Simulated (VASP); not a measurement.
# ZrS2 (n.a) in VASP: single point with PBE

Aim: the single point of ZrS2 (n.a) with PBE.

Everything below comes from runs of VASP 6.6.1. Logs are shortened: lines on timing, memory, paths and dates and some standing lists are left out, and cuts for length are marked.

### Step 1. The cell of the first run

The cell holds a slab with vacuum, 3 atoms: a = 3.742 Å, b = 3.742 Å, c = 24.660 Å, α = 90.00°, β = 90.00°, γ = 120.00°.

### Step 2. Single point, PBE

Contents of INCAR:

```
PREC = Accurate ; ENCUT = 400
EDIFF = 1E-6 ; ISMEAR = 0
SIGMA = 0.04 ; LREAL = False
LASPH = True ; NELM = 120
ALGO = Normal ; ISIF = 2
LWAVE = False ; LCHARG = True
LDIPOL = True ; IDIPOL = 3
DIPOL = 0.5 0.5 0.359 ; GGA = PE
LELF = True ; LVHAR = True
LVACPOTAV = True ; NBANDS = 19
GGA_COMPAT = False ; NELMDL = -8
```

Contents of KPOINTS:

```
Automatic mesh
0
Gamma
  12 12 1
```

Contents of POSCAR:

```
ZrS2
1.0
    3.7423821293      0.0000000000      0.0000000000
   -1.8711910646      3.2409979946      0.0000000000
    0.0000000000      0.0000000000     24.6600000000
S Zr
2 1
Direct
    0.3333333333      0.6666666667      0.3009816400
    0.6666666667      0.3333333333      0.4162652631
    0.0000000000      0.0000000000      0.3586113402
```

Potentials or basis: VASP PAW PBE potentials, release 64 (S, Zr_sv).

Command:

```bash
cat potpaw_PBE.64/S/POTCAR potpaw_PBE.64/Zr_sv/POTCAR > POTCAR
mpirun -np 1 vasp_std > vasp.out
```

OUTCAR:

```text
PREC = Accurate
   ENCUT = 400
   EDIFF = 1E-6
   ISMEAR = 0
   LREAL = False
   LASPH = True
   NELM = 120
   ISIF = 2
   GGA = PE
   NELMDL = -8

 ion  position               nearest neighbor table
   1  0.333  0.667  0.301-   3 2.59   3 2.59   3 2.59
   2  0.667  0.333  0.416-   3 2.59   3 2.59   3 2.59
   3  0.000  0.000  0.359-   1 2.59   1 2.59   1 2.59   2 2.59   2 2.59   2 2.59

  LATTYP: Found a hexagonal cell.
 ALAT       =     3.7423821293
 C/A-ratio  =     6.5893858906

  Lattice vectors:

 A1 = (   3.7423821293,   0.0000000000,   0.0000000000)
 A2 = (  -1.8711910646,   3.2409979946,   0.0000000000)
 A3 = (   0.0000000000,   0.0000000000,  24.6600000000)

Analysis of symmetry for initial positions (statically):
=====================================================================
 Subroutine PRICEL returns:
 Original cell was already a primitive cell.

 Routine SETGRP: Setting up the symmetry group for a
 hexagonal supercell.

 Subroutine GETGRP returns: Found  6 space group operations
 (whereof  6 operations were pure point group operations)
 out of a pool of 24 trial point group operations.

The static configuration has the point symmetry C_3v.

Analysis of symmetry for dynamics (positions and initial velocities):
=====================================================================
 Subroutine PRICEL returns:
 Original cell was already a primitive cell.

 Routine SETGRP: Setting up the symmetry group for a
 hexagonal supercell.

 Subroutine GETGRP returns: Found  6 space group operations
 (whereof  6 operations were pure point group operations)
 out of a pool of 24 trial point group operations.

The dynamic configuration has the point symmetry C_3v.

 Subroutine INISYM returns: Found  6 space group operations
 (whereof  6 operations are pure point group operations),
 and found     1 'primitive' translations

----------------------------------------------------------------------------------------

                                     Primitive cell

  volume of cell :     299.1024

  direct lattice vectors                    reciprocal lattice vectors
     3.742382129  0.000000000  0.000000000     0.267209485  0.154273468  0.000000000
    -1.871191065  3.240997995  0.000000000     0.000000000  0.308546936  0.000000000
     0.000000000  0.000000000 24.660000000     0.000000000  0.000000000  0.040551500

  length of vectors
     3.742382129  3.742382129 24.660000000     0.308546936  0.308546936  0.040551500

  position of ions in fractional coordinates (direct lattice)
     0.333333333  0.666666667  0.300981640
     0.666666667  0.333333333  0.416265263
     0.000000000  0.000000000  0.358611340

  ion indices of the primitive-cell ions
   primitive index   ion index
                 1           1
                 2           2
                 3           3

----------------------------------------------------------------------------------------

 KPOINTS: Automatic mesh

Automatic generation of k-mesh.
 Grid dimensions read from file:
 generate k-points for:   12   12    1

 Generating k-lattice:

  Cartesian coordinates                     Fractional coordinates (reciprocal lattice)
     0.022267457  0.012856122  0.000000000     0.083333333  0.000000000  0.000000000
     0.000000000  0.025712245  0.000000000     0.000000000  0.083333333  0.000000000
     0.000000000  0.000000000  0.040551500     0.000000000  0.000000000  1.000000000

  Length of vectors
     0.025712245  0.025712245  0.040551500

  Shift w.r.t. Gamma in fractional coordinates (k-lattice)
     0.000000000  0.000000000  0.000000000

 Subroutine IBZKPT returns following result:
 ===========================================

 Found     19 irreducible k-points:

 Following reciprocal coordinates:
            Coordinates               Weight
  0.000000  0.000000  0.000000      1.000000
  0.083333  0.000000  0.000000      6.000000
  0.166667  0.000000  0.000000      6.000000
  0.250000  0.000000  0.000000      6.000000
  0.333333  0.000000  0.000000      6.000000
  0.416667  0.000000  0.000000      6.000000
[... 11 lines left out ...]
  0.333333  0.250000  0.000000     12.000000
  0.333333  0.333333  0.000000      2.000000
   k-points           NKPTS =     19   k-points in BZ     NKDIM =     19   number of bands    NBANDS=     19
   number of dos      NEDOS =    301   number of ions     NIONS =      3
   total plane-waves  NPLWV =  93312
   dimension x,y,z NGX =    24 NGY =   24 NGZ =  162
   dimension x,y,z NGXF=    48 NGYF=   48 NGZF=  324
   ions per type =               2   1
   NGX,Y,Z   is equivalent  to a cutoff of  10.66, 10.66, 10.92 a.u.
   NGXF,Y,Z  is equivalent  to a cutoff of  21.32, 21.32, 21.84 a.u.
 SYSTEM =  unknown system
   PREC   = accura    normal or accurate (medium, high low for compatibility)
   ISTART =      0    job   : 0-new  1-cont  2-samecut
   ICHARG =      2    charge: 1-file 2-atom 10-const
   ISPIN  =      1    spin polarized calculation?
   LNONCOLLINEAR =      F non collinear calculations
   LSORBIT =      F    spin-orbit coupling
   LASPH  =      T    aspherical Exc in radial PAW
   ENCUT  =  400.0 eV  29.40 Ry    5.42 a.u.   6.10  6.10 40.21*2*pi/ulx,y,z
   NELM   =    120;   NELMIN=  2; NELMDL= -8     # of ELM steps
   EDIFF  = 0.1E-05   stopping-criterion for ELM
   LREAL  =      F    real-space projection
   EDIFFG = 0.1E-04   stopping-criterion for IOM
   NSW    =      0    number of steps for IOM
   IBRION =     -1    ionic relax: 0-MD 1-quasi-New 2-CG
   NFREE  =      0    steps in history (QN), initial steepest desc. (CG)
   ISIF   =      2    stress and relaxation
   ISYM   =      2    0-nonsym 1-usesym 2-fastsym
   POTIM  = 0.5000    time-step for ionic-motion
   TEBEG  =    0.0;   TEEND  =   0.0 temperature during run
   PSTRESS=    0.0 pullay stress
   NELECT =      24.0000    total number of electrons
   NUPDOWN=      -1.0000    fix difference up-down
   EMIN   =  10.00;   EMAX   =-10.00  energy-range for DOS
   EFERMI =   0.00;   METHOD = LEGACY
   ISMEAR =     0;   SIGMA  =   0.04  broadening in eV -4-tet -1-fermi 0-gaus
   EFERMI_NEDOS =   21; number of points for ismear=-14 and -15
   IALGO  =     38    algorithm
   IMIX   =      4    mixing-type and parameters
     AMIX     =   0.40;   BMIX     =  1.00
     AMIX_MAG =   1.60;   BMIX_MAG =  1.00
  volume/ion in A,a.u.               =      99.70       672.81
  Fermi-wavevector in a.u.,A,eV,Ry     =   0.706109  1.334353  6.783733  0.498590
  Thomas-Fermi vector in A             =   1.791801
   LORBIT       =      0    0 simple, 1 ext, 2 COOP (PROOUT), +10 PAW based schemes
   GGA     = PE    functional components
   LHFCALC =     F    Hartree Fock is set to
   AEXX    =    0.0000 exact exchange contribution
   IVDW    =     0    specifies the selected vdW correction
   LEPSILON=     F    determine dielectric tensor
   LRPA    =     F    only Hartree local field effects (RPA)
 non-spin polarized calculation
 Gauss-broadening in eV      SIGMA  =   0.04
  energy-cutoff  :      400.00
  volume of cell :      299.10
 maximum number of plane-waves:      5480
   NGX = 13   NGY = 13   NGZ = 81

 dipolmoment           0.000000      0.000000     -0.000001 electrons x Angstroem

 number of electron      23.9999995 magnetization

 dipolmoment           0.000000      0.000000      0.000126 electrons x Angstroem

 Free energy of the ion-electron system (eV)
  ---------------------------------------------------
  ext. energy  EPLUGINS =         0.00000000
  ---------------------------------------------------
  free energy    TOTEN  =       -21.41800231 eV

  energy without entropy =      -21.41800231  energy(sigma->0) =      -21.41800231

 E-fermi :  -3.7678     XC(G=0):  -2.6176

 val. band max:       -4.0404553441   @ k =   0.0000   0.0000   0.0000
 cond. band min:      -2.6785344573   @ k =   0.5000   0.0000   0.0000
 fundamental gap:      1.3619208868
 Fermi energy:        -3.7677526059

 k-point     1 :       0.0000    0.0000    0.0000
  band No.  band energies     occupation
      1     -52.9588      2.00000
      2     -31.0009      2.00000
      3     -30.8618      2.00000
      4     -30.8618      2.00000
      5     -16.2426      2.00000
      6     -15.0967      2.00000
[... 11 lines left out ...]
     18       1.5240      0.00000
     19       2.1048      0.00000

 k-point     2 :       0.0833    0.0000    0.0000
  band No.  band energies     occupation
      1     -52.9578      2.00000
      2     -30.9979      2.00000
      3     -30.8764      2.00000
      4     -30.8650      2.00000
      5     -16.1773      2.00000
      6     -15.1097      2.00000
[... 11 lines left out ...]
     18       1.7250      0.00000
     19       2.2588      0.00000

 k-point     3 :       0.1667    0.0000    0.0000
  band No.  band energies     occupation
      1     -52.9552      2.00000
      2     -30.9897      2.00000
      3     -30.9158      2.00000
      4     -30.8735      2.00000
      5     -15.9955      2.00000
      6     -15.1438      2.00000
[... 11 lines left out ...]
     18       2.2102      0.00000
     19       2.6057      0.00000

 k-point     4 :       0.2500    0.0000    0.0000
  band No.  band energies     occupation
      1     -52.9517      2.00000
      2     -30.9802      2.00000
      3     -30.9672      2.00000
      4     -30.8851      2.00000
      5     -15.7437      2.00000
      6     -15.1805      2.00000
[... 297 lines left out ...]
     18       3.9778      0.00000
     19       4.1852      0.00000

 k-point    18 :       0.3333    0.2500    0.0000
  band No.  band energies     occupation
      1     -52.9432      2.00000
      2     -31.0344      2.00000
      3     -30.9724      2.00000
      4     -30.9511      2.00000
      5     -15.2339      2.00000
      6     -15.1106      2.00000
[... 11 lines left out ...]
     18       4.1657      0.00000
     19       4.4927      0.00000

 k-point    19 :       0.3333    0.3333    0.0000
  band No.  band energies     occupation
      1     -52.9427      2.00000
      2     -31.0077      2.00000
      3     -31.0076      2.00000
      4     -30.9499      2.00000
      5     -15.1562      2.00000
      6     -15.1542      2.00000
[... 11 lines left out ...]
     18       4.6906      0.00000
     19       4.9954      0.00000

------------------------ aborting loop because EDIFF is reached ----------------------------------------

  FORCE on cell =-STRESS in cart. coord.  units (eV):
  Direction    XX          YY          ZZ          XY          YZ          ZX
  --------------------------------------------------------------------------------------
  -------------------------------------------------------------------------------------
  Total       -1.0276242     -1.0276242     -0.0295531     -0.0000000      0.0000000     -0.0000000
  in kB       -5.5045898     -5.5045898     -0.1583044     -0.0000000      0.0000000     -0.0000000
  external PRESSURE =      -3.7224946 kB  Pullay stress =       0.0000000 kB

 VOLUME and BASIS-vectors are now :
 -----------------------------------------------------------------------------
  energy-cutoff  :      400.00
  volume of cell :      299.10
      direct lattice vectors                 reciprocal lattice vectors
     3.742382129  0.000000000  0.000000000     0.267209485  0.154273468  0.000000000
    -1.871191065  3.240997995  0.000000000     0.000000000  0.308546936  0.000000000
     0.000000000  0.000000000 24.660000000     0.000000000  0.000000000  0.040551500

 POSITION                                       TOTAL-FORCE (eV/Angst)
 -----------------------------------------------------------------------------------
     -0.00000      2.16067      7.42221         0.000000     -0.000000     -0.006687
      1.87119      1.08033     10.26510        -0.000000     -0.000000      0.002442
      0.00000      0.00000      8.84336        -0.000000      0.000000      0.004245
 -----------------------------------------------------------------------------------
    total drift:                                0.000000     -0.000000      0.000012

  FREE ENERGIE OF THE ION-ELECTRON SYSTEM (eV)
  ---------------------------------------------------
  free  energy   TOTEN  =       -21.4180023059 eV

  energy  without entropy=      -21.4180023059  energy(sigma->0) =      -21.41800231

 vacuum level on the upper side and lower side of the slab         2.509         2.508
```

Run time: 63 s. Hardware: 1 thread of Intel Xeon 6975P-C (Granite Rapids), shared host; peak memory 0.31 GiB.

What came out:

* Free energy: -21.4180 eV
* Largest force: 0.007 eV/Å
* Band gap on the k mesh: 1.36 eV, indirect (least direct gap 1.71 eV)

Forces on the atoms (eV/Å):
```
S    0.000  0.000 -0.007
S    0.000  0.000  0.002
Zr   0.000  0.000  0.004
```
